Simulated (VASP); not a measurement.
Input of a VASP 6.6.1 run:

INCAR

```
SYSTEM = SnO
PREC = Accurate ; ENCUT = 520
EDIFF = 1E-6 ; ISMEAR = 0
SIGMA = 0.05 ; LREAL = .FALSE.
LASPH = .TRUE. ; NELM = 120
ALGO = Normal ; ISIF = 2
LWAVE = .FALSE. ; LCHARG = .TRUE.
LDIPOL = .TRUE. ; IDIPOL = 3
DIPOL = 0.5 0.5 0.397 ; GGA = PE
IVDW = 12 ; LELF = .TRUE.
LVHAR = .TRUE. ; LVACPOTAV = .TRUE.
NBANDS = 50 ; GGA_COMPAT = .FALSE.
NELMDL = -8
```

KPOINTS

```
Automatic mesh
0
G
  7 8 1
  0 0 0
```

POSCAR

```
SnO
1.0
    3.9397257363      0.0000000000      0.0000000000
    0.0000000000      3.3762903393      0.0000000000
    0.0000000000      0.0000000000     22.8268120960
Sn O
4 4
Direct
    0.1289479772      0.2500000000      0.3138154385
    0.6289479772      0.7500000000      0.1971365945
   -0.2460520228     -0.1250000000      0.5969651846
    0.2539479772      0.3750000000      0.4802863405
    0.4310520228      0.7500000000      0.2846288094
   -0.0689479772      0.2500000000      0.2263232236
    0.0560520228      0.3750000000      0.5677785554
   -0.4439479772     -0.1250000000      0.5094729697
```

Potentials or basis: VASP PAW PBE potentials, release 64 (Sn_d, O).

Run with:

```console
$ cat potpaw_PBE.64/Sn_d/POTCAR potpaw_PBE.64/O/POTCAR > POTCAR
$ mpirun -np 1 vasp_std > vasp.out
```

Problem. Estimate the band gap on the k mesh.

Solution. 1.86 eV (least direct gap 1.89 eV).

Problem. What does it give for the largest force?

Solution. 0.109 eV/Å.

Problem. What does it give for the dispersion energy per atom?

Solution. -0.169 eV.

Forces on the atoms (eV/Å):
```
Sn  -0.096 -0.035 -0.037
Sn  -0.013 -0.003 -0.085
Sn  -0.021  0.004  0.078
Sn   0.003  0.032  0.044
O    0.039 -0.021  0.077
O    0.006  0.006 -0.071
O    0.009 -0.006  0.042
O    0.074  0.023 -0.048
```

Caveat: the cell differs from its parent crystal (layers slid over each other); spin-orbit coupling is left out, which moves the levels of the heavy elements.

Run time: the PBE+D3(BJ) single point behind this (8 atoms in its input) took 25 min of wall time on one MPI rank of Intel Xeon 8259CL. The host was shared with other jobs, which can slow a run.
